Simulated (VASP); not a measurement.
# Co (P6/mmm) in VASP: a series of runs

The runs below take Co through single point, with LDA.

Program: VASP 6.6.1. These are calculated values, not measurements. Logs are shortened: lines on timing, memory, paths and dates and some standing lists are left out, and cuts for length are marked.

### 1 The cell of the first run

It takes space group P6/mmm (No. 191, hexagonal). The conventional cell has a = 3.582 Å, b = 3.582 Å, c = 2.181 Å, α = 90.00°, β = 90.00°, γ = 120.00°. Within 2.9 Å of Co (site symmetry 6/mmm) lie 14 Co at 2.18 to 2.34 Å. Co (site symmetry -6m2) has 11 Co at 2.07 to 2.34 Å within 2.7 Å.

This isn't the form of Co at room conditions, which is hcp.

### 2 Single point, LDA, collinear spin, ferromagnetic start

INCAR reads:

```
SYSTEM = Co
ALGO     = Normal         ! electronic algorithm
EDIFF    = 1E-7           ! SCF threshold, eV
ENCUT    = 520            ! plane-wave cutoff, eV
GGA      = CA             ! functional
ISIF     = 2              ! what is computed and relaxed
ISMEAR   = -1             ! smearing method
ISPIN    = 2              ! spin polarisation
LASPH    = .True.         ! aspherical terms in the spheres
LCHARG   = .False.        ! write CHGCAR
LMAXMIX  = 4              ! l up to which the mixer works
LORBIT   = 11             ! projections on sites
LREAL    = .False.        ! projectors in reciprocal space
LWAVE    = .False.        ! write WAVECAR
MAGMOM   = 1.7 1.7 1.7    ! initial moments
NBANDS   = 24             ! bands
NELM     = 150            ! most SCF steps
PREC     = Accurate       ! precision mode
SIGMA    = 0.1            ! smearing width, eV
```

KPOINTS reads:

```
k-points
0
Gamma
  10 10 14
  0 0 0
```

POSCAR reads:

```
Co
1.0
    3.5815496549      0.0000000000      0.0000000000
   -1.7907748275      3.1017129860      0.0000000000
    0.0000000000      0.0000000000      2.1811353630
Co
3
Direct
    0.0000000000      0.0000000000      0.0000000000
    0.3333333333      0.6666666667      0.5000000000
    0.6666666667      0.3333333333      0.5000000000
```

Potentials or basis: VASP PAW LDA potentials, release 64 (Co).

Launch:

```sh
$ cat potpaw_LDA.64/Co/POTCAR > POTCAR
$ mpirun -np 1 vasp_std > vasp.out
```

OUTCAR:

```text
SYSTEM = Co
   EDIFF = 1E-7
   ENCUT = 520
   GGA = CA
   ISIF = 2
   ISMEAR = -1
   ISPIN = 2
   LASPH = .True.
   LORBIT = 11
   LREAL = .False.
   NELM = 150
   PREC = Accurate

 ion  position               nearest neighbor table
   1  0.000  0.000  0.000-   2 2.34   3 2.34   2 2.34   3 2.34   2 2.34   2 2.34   3 2.34   3 2.34
                             3 2.34   3 2.34   2 2.34   2 2.34
   2  0.333  0.667  0.500-   3 2.07   3 2.07   3 2.07   1 2.34   1 2.34   1 2.34   1 2.34   1 2.34
                             1 2.34   3 3.01   3 3.01   3 3.01   3 3.01   3 3.01   3 3.01
   3  0.667  0.333  0.500-   2 2.07   2 2.07   2 2.07   1 2.34   1 2.34   1 2.34   1 2.34   1 2.34
                             1 2.34   2 3.01   2 3.01   2 3.01   2 3.01   2 3.01   2 3.01

  LATTYP: Found a hexagonal cell.
 ALAT       =     3.5815496549
 C/A-ratio  =     0.6089920769

  Lattice vectors:

 A1 = (   3.5815496549,   0.0000000000,   0.0000000000)
 A2 = (  -1.7907748275,   3.1017129860,   0.0000000000)
 A3 = (   0.0000000000,   0.0000000000,   2.1811353630)

Analysis of symmetry for initial positions (statically):
=====================================================================
 Subroutine PRICEL returns:
 Original cell was already a primitive cell.

 Routine SETGRP: Setting up the symmetry group for a
 hexagonal supercell.

 Subroutine GETGRP returns: Found 24 space group operations
 (whereof 24 operations were pure point group operations)
 out of a pool of 24 trial point group operations.

The static configuration has the point symmetry D_6h.

Analysis of symmetry for dynamics (positions and initial velocities):
=====================================================================
 Subroutine PRICEL returns:
 Original cell was already a primitive cell.

 Routine SETGRP: Setting up the symmetry group for a
 hexagonal supercell.

 Subroutine GETGRP returns: Found 24 space group operations
 (whereof 24 operations were pure point group operations)
 out of a pool of 24 trial point group operations.

The dynamic configuration has the point symmetry D_6h.

Analysis of structural, dynamic, and magnetic symmetry:
=====================================================================
 Subroutine PRICEL returns:
 Original cell was already a primitive cell.

 Routine SETGRP: Setting up the symmetry group for a
 hexagonal supercell.

 Subroutine GETGRP returns: Found 24 space group operations
 (whereof 24 operations were pure point group operations)
 out of a pool of 24 trial point group operations.

The overall configuration has the point symmetry D_6h.

 Subroutine INISYM returns: Found 24 space group operations
 (whereof 24 operations are pure point group operations),
[... 125 lines left out ...]
   AEXX    =    0.0000 exact exchange contribution
   IVDW    =     0    specifies the selected vdW correction
   LEPSILON=     F    determine dielectric tensor
   LRPA    =     F    only Hartree local field effects (RPA)
 spin polarized calculation
  energy-cutoff  :      520.00
  volume of cell :       24.23
 maximum number of plane-waves:       686
 NGX is ok and might be reduce to    28

 number of electron      27.0000012 magnetization       2.8892043

 Free energy of the ion-electron system (eV)
  ---------------------------------------------------
  ext. energy  EPLUGINS =         0.00000000
  ---------------------------------------------------
  free energy    TOTEN  =       -22.62281804 eV

  energy without entropy =      -22.46588194  energy(sigma->0) =      -22.54434999

 E-fermi :  15.1070     XC(G=0): -15.5528

 val. band max:       15.1064783935   @ k =   0.4000   0.2000   0.1429
 cond. band min:      15.1074375776   @ k =   0.3000   0.1000   0.2143
 fundamental gap:      0.0009591841
 Fermi energy:        15.1069646300

 spin component 1

 k-point     1 :       0.0000    0.0000    0.0000
  band No.  band energies     occupation
      1       4.1853      1.00000
      2       8.7050      1.00000
      3      10.6854      1.00000
      4      10.6854      1.00000
      5      10.7194      1.00000
      6      10.7194      1.00000
[... 637 lines left out ...]
     23      37.2885      0.00000
     24      37.9740      0.00000

 [... further k-points ...]

 spin component 2

 k-point     1 :       0.0000    0.0000    0.0000
  band No.  band energies     occupation
      1       4.3528      1.00000
      2       9.3322      1.00000
      3      11.3194      1.00000
      4      11.3194      1.00000
      5      11.3591      1.00000
      6      11.3591      1.00000
[... 637 lines left out ...]
     23      37.5106      0.00000
     24      38.2880      0.00000

 [... further k-points ...]

------------------------ aborting loop because EDIFF is reached ----------------------------------------

  FORCE on cell =-STRESS in cart. coord.  units (eV):
  Direction    XX          YY          ZZ          XY          YZ          ZX
  --------------------------------------------------------------------------------------
  -------------------------------------------------------------------------------------
  Total       14.4222966     14.4222966     14.5649892     -0.0000000     -0.0000000      0.0000000
  in kB      953.6517317    953.6517316    963.0870514     -0.0000000     -0.0000000      0.0000000
  external PRESSURE =     956.7968382 kB  Pullay stress =       0.0000000 kB

 VOLUME and BASIS-vectors are now :
 -----------------------------------------------------------------------------
  energy-cutoff  :      520.00
  volume of cell :       24.23
      direct lattice vectors                 reciprocal lattice vectors
     3.581549655  0.000000000  0.000000000     0.279208749  0.161201247  0.000000000
    -1.790774827  3.101712986  0.000000000     0.000000000  0.322402493  0.000000000
     0.000000000  0.000000000  2.181135363     0.000000000  0.000000000  0.458476818

 POSITION                                       TOTAL-FORCE (eV/Angst)
 -----------------------------------------------------------------------------------
      0.00000      0.00000      0.00000        -0.000000     -0.000000     -0.000000
     -0.00000      2.06781      1.09057         0.000000      0.000000      0.000000
      1.79077      1.03390      1.09057         0.000000     -0.000000     -0.000000
 -----------------------------------------------------------------------------------
    total drift:                                0.000000      0.000000     -0.000000

  FREE ENERGIE OF THE ION-ELECTRON SYSTEM (eV)
  ---------------------------------------------------
  free  energy   TOTEN  =       -22.6228180403 eV

  energy  without entropy=      -22.4658819389  energy(sigma->0) =      -22.54434999

 total charge

# of ion       s       p       d       tot
------------------------------------------
    1        0.617   0.815   7.547   8.979
    2        0.652   0.839   7.608   9.099
    3        0.652   0.839   7.608   9.099
--------------------------------------------------
tot          1.922   2.493  22.763  27.177

 magnetization (x)

# of ion       s       p       d       tot
------------------------------------------
    1       -0.004  -0.025   1.068   1.039
    2       -0.006  -0.020   0.916   0.890
    3       -0.006  -0.020   0.916   0.890
--------------------------------------------------
tot         -0.015  -0.065   2.899   2.819
```

OSZICAR:

```text
N       E                     dE             d eps       ncg     rms          rms(c)
DAV:   1     0.150353754523E+03    0.15035E+03   -0.11312E+04 11792   0.159E+03
DAV:   2    -0.173194741689E+02   -0.16767E+03   -0.15511E+03 10832   0.283E+02
[... 11 lines left out ...]
DAV:  14    -0.226228298482E+02   -0.17325E-03   -0.98574E-04 13688   0.488E-01    0.127E-01
DAV:  15    -0.226228361898E+02   -0.63415E-05   -0.19337E-04 14064   0.190E-01    0.466E-02
DAV:  16    -0.226228192924E+02    0.16897E-04   -0.32402E-05 12992   0.102E-01    0.269E-02
DAV:  17    -0.226228184246E+02    0.86781E-06   -0.49741E-06 14240   0.344E-02    0.927E-03
DAV:  18    -0.226228180725E+02    0.35209E-06   -0.70653E-07 13176   0.111E-02    0.546E-03
DAV:  19    -0.226228180403E+02    0.32263E-07   -0.11431E-07  7360   0.408E-03
   1 F= -.22622818E+02 E0= -.22544350E+02  d E =-.156936E+00  mag=     2.8896
```

Run time: 3.5 min. Hardware: 1 thread of AMD EPYC 7R43 (Zen 3), shared host; peak memory 0.16 GiB.

What came out:

```yaml
Free_energy: -22.6228 eV
Pressure: 95.7 GPa
Net_moment: 2.89 μB per cell
Site_moments: Co +1.04, +0.89 (each value once) μB
```

Levels at points of the mesh, in eV from the Fermi level:
Spin up:
```csv
k point,band 11,band 12,band 13,band 14,band 15,band 16,band 17,band 18,band 19,band 20
"(0.00, 0.00, 0.00)",-1.91,-1.91,-1.83,-1.83,0.17,0.17,8.50,8.50,8.53,8.53
"(0.50, 0.00, 0.00)",-1.67,-0.69,-0.40,-0.36,-0.36,-0.07,0.10,0.26,9.97,18.92
"(0.00, 0.00, 0.50)",-0.57,-0.57,-0.12,-0.12,0.95,2.11,3.40,12.46,13.21,13.21
"(0.50, 0.00, 0.50)",-1.44,-0.75,-0.42,0.02,0.60,2.42,3.28,7.45,9.02,11.46
```
Spin down:
```
           k point  band 10  band 11  band 12  band 13  band 14  band 15
(0.00, 0.00, 0.00)    -1.80    -0.91    -0.91    -0.82    -0.82     1.28
(0.50, 0.00, 0.00)    -0.72    -0.65     0.28     0.29     0.69     0.72
(0.00, 0.00, 0.50)    -1.89     0.55     0.55     0.89     0.89     1.78
(0.50, 0.00, 0.50)    -0.93    -0.63     0.14     0.68     1.14     1.50
```

Caveat: the cell stands under pressure.

### 3 Single point, LDA, collinear spin, ferromagnetic start

INCAR reads:

```
SYSTEM = Co
PREC = Accurate
ENCUT = 520
EDIFF = 1E-7
ISMEAR = -1
SIGMA = 0.1
LREAL = .False.
LASPH = .True.
NELM = 150
ALGO = Normal
ISIF = 2
LWAVE = .False.
LCHARG = .False.
ISPIN = 2
MAGMOM = 1.7 1.7 1.7
LORBIT = 11
LMAXMIX = 4
GGA = CA
NBANDS = 24
```

KPOINTS reads:

```
Automatic mesh
0
Gamma
  10 10 14
  0 0 0
```

POSCAR reads:

```
Co
1.0
    3.5798575410      0.0000000000      0.0000000000
   -1.7899287705      3.1002475724      0.0000000000
    0.0000000000      0.0000000000      2.1807531976
Co
3
Direct
    0.0000000000      0.0000000000      0.0000000000
    0.3333333333      0.6666666667      0.5000000000
    0.6666666667      0.3333333333      0.5000000000
```

Potentials or basis: VASP PAW LDA potentials, release 64 (Co).

Launch:

```sh
$ cat potpaw_LDA.64/Co/POTCAR > POTCAR
$ mpirun -np 1 vasp_std > vasp.out
```

OUTCAR:

```text
SYSTEM = Co
   PREC = Accurate
   ENCUT = 520
   EDIFF = 1E-7
   ISMEAR = -1
   LREAL = .False.
   LASPH = .True.
   NELM = 150
   ISIF = 2
   ISPIN = 2
   LORBIT = 11
   GGA = CA

 ion  position               nearest neighbor table
   1  0.000  0.000  0.000-   2 2.34   3 2.34   2 2.34   3 2.34   2 2.34   2 2.34   3 2.34   3 2.34
                             3 2.34   3 2.34   2 2.34   2 2.34
   2  0.333  0.667  0.500-   3 2.07   3 2.07   3 2.07   1 2.34   1 2.34   1 2.34   1 2.34   1 2.34
                             1 2.34   3 3.00   3 3.00   3 3.00   3 3.00   3 3.00   3 3.00
   3  0.667  0.333  0.500-   2 2.07   2 2.07   2 2.07   1 2.34   1 2.34   1 2.34   1 2.34   1 2.34
                             1 2.34   2 3.00   2 3.00   2 3.00   2 3.00   2 3.00   2 3.00

  LATTYP: Found a hexagonal cell.
 ALAT       =     3.5798575410
 C/A-ratio  =     0.6091731787

  Lattice vectors:

 A1 = (   3.5798575410,   0.0000000000,   0.0000000000)
 A2 = (  -1.7899287705,   3.1002475724,   0.0000000000)
 A3 = (   0.0000000000,   0.0000000000,   2.1807531976)

Analysis of symmetry for initial positions (statically):
=====================================================================
 Subroutine PRICEL returns:
 Original cell was already a primitive cell.

 Routine SETGRP: Setting up the symmetry group for a
 hexagonal supercell.

 Subroutine GETGRP returns: Found 24 space group operations
 (whereof 24 operations were pure point group operations)
 out of a pool of 24 trial point group operations.

The static configuration has the point symmetry D_6h.

Analysis of symmetry for dynamics (positions and initial velocities):
=====================================================================
 Subroutine PRICEL returns:
 Original cell was already a primitive cell.

 Routine SETGRP: Setting up the symmetry group for a
 hexagonal supercell.

 Subroutine GETGRP returns: Found 24 space group operations
 (whereof 24 operations were pure point group operations)
 out of a pool of 24 trial point group operations.

The dynamic configuration has the point symmetry D_6h.

Analysis of structural, dynamic, and magnetic symmetry:
[... 163 lines left out ...]
 val. band max:       15.1296511421   @ k =   0.1000   0.1000   0.1429
 cond. band min:      15.1308853011   @ k =   0.3000   0.3000   0.2143
 fundamental gap:      0.0012341590
 Fermi energy:        15.1302056677

 spin component 1

 k-point     1 :       0.0000    0.0000    0.0000
  band No.  band energies     occupation
      1       4.2006      1.00000
      2       8.7201      1.00000
      3      10.7045      1.00000
      4      10.7045      1.00000
      5      10.7380      1.00000
      6      10.7380      1.00000
[... 637 lines left out ...]
     23      37.3263      0.00000
     24      38.0126      0.00000

 [... further k-points ...]

 spin component 2

 k-point     1 :       0.0000    0.0000    0.0000
  band No.  band energies     occupation
      1       4.3673      1.00000
      2       9.3436      1.00000
      3      11.3342      1.00000
      4      11.3342      1.00000
      5      11.3745      1.00000
      6      11.3745      1.00000
[... 637 lines left out ...]
     23      37.5474      0.00000
     24      38.3254      0.00000

 [... further k-points ...]

------------------------ aborting loop because EDIFF is reached ----------------------------------------

  FORCE on cell =-STRESS in cart. coord.  units (eV):
  Direction    XX          YY          ZZ          XY          YZ          ZX
  --------------------------------------------------------------------------------------
  -------------------------------------------------------------------------------------
  Total       14.5236053     14.5236053     14.6296026      0.0000000      0.0000000      0.0000000
  in kB      961.4271489    961.4271489    968.4439090      0.0000000      0.0000000      0.0000000
  external PRESSURE =     963.7660690 kB  Pullay stress =       0.0000000 kB

 VOLUME and BASIS-vectors are now :
 -----------------------------------------------------------------------------
  energy-cutoff  :      520.00
  volume of cell :       24.20
      direct lattice vectors                 reciprocal lattice vectors
     3.579857541  0.000000000  0.000000000     0.279340725  0.161277443  0.000000000
    -1.789928770  3.100247572  0.000000000     0.000000000  0.322554885  0.000000000
     0.000000000  0.000000000  2.180753198     0.000000000  0.000000000  0.458557163

 POSITION                                       TOTAL-FORCE (eV/Angst)
 -----------------------------------------------------------------------------------
      0.00000      0.00000      0.00000         0.000000      0.000000     -0.000000
     -0.00000      2.06683      1.09038        -0.000000     -0.000000     -0.000000
      1.78993      1.03342      1.09038        -0.000000      0.000000      0.000000
 -----------------------------------------------------------------------------------
    total drift:                                0.000000      0.000000     -0.000000

  FREE ENERGIE OF THE ION-ELECTRON SYSTEM (eV)
  ---------------------------------------------------
  free  energy   TOTEN  =       -22.6065747341 eV

  energy  without entropy=      -22.4491106209  energy(sigma->0) =      -22.52784268

 total charge

# of ion       s       p       d       tot
------------------------------------------
    1        0.618   0.816   7.548   8.982
    2        0.653   0.840   7.610   9.103
    3        0.653   0.840   7.610   9.103
--------------------------------------------------
tot          1.924   2.497  22.768  27.188

 magnetization (x)

# of ion       s       p       d       tot
------------------------------------------
    1       -0.004  -0.025   1.062   1.033
    2       -0.006  -0.020   0.910   0.885
    3       -0.006  -0.020   0.910   0.885
--------------------------------------------------
tot         -0.015  -0.065   2.882   2.802
```

stdout:

```text
POSCAR found type information on POSCAR Co
 POSCAR found :  1 types and       3 ions
 scaLAPACK will be used
 LDA part: xc-table for (Slater(with rela. corr.)+CA(PZ))
 , standard interpolation
 POSCAR, INCAR and KPOINTS ok, starting setup
 FFT: planning ... GRIDC
 FFT: planning ... GRID_SOFT
 FFT: planning ... GRID
 WAVECAR not read
 entering main loop
```

It took 3.7 min on 1 thread of AMD EPYC 7R43 (Zen 3), shared host; peak memory 0.16 GiB.

What came out:

```
Free energy  : -22.6066 eV
Pressure     : 96.4 GPa
Net moment   : 2.87 μB per cell
Site moments : Co +1.03, +0.89 (each value once) μB
```

Levels at points of the mesh, in eV from the Fermi level:
Spin up:
| k point | band 11 | band 12 | band 13 | band 14 | band 15 | band 16 | band 17 | band 18 | band 19 | band 20 |
| --- | --- | --- | --- | --- | --- | --- | --- | --- | --- | --- |
| (0.00, 0.00, 0.00) | -1.91 | -1.91 | -1.83 | -1.83 | 0.17 | 0.17 | 8.51 | 8.51 | 8.54 | 8.54 |
| (0.50, 0.00, 0.00) | -1.67 | -0.69 | -0.40 | -0.36 | -0.35 | -0.07 | 0.10 | 0.26 | 9.98 | 18.93 |
| (0.00, 0.00, 0.50) | -0.56 | -0.56 | -0.12 | -0.12 | 0.95 | 2.11 | 3.40 | 12.47 | 13.22 | 13.22 |
| (0.50, 0.00, 0.50) | -1.44 | -0.75 | -0.42 | 0.02 | 0.60 | 2.42 | 3.29 | 7.46 | 9.03 | 11.47 |
Spin down:
```
           k point  band 10  band 11  band 12  band 13  band 14  band 15
(0.00, 0.00, 0.00)    -1.81    -0.92    -0.92    -0.83    -0.83     1.28
(0.50, 0.00, 0.00)    -0.73    -0.66     0.28     0.29     0.68     0.72
(0.00, 0.00, 0.50)    -1.90     0.55     0.55     0.88     0.88     1.78
(0.50, 0.00, 0.50)    -0.94    -0.64     0.13     0.68     1.13     1.50
```

Caveat: the cell stands under pressure.
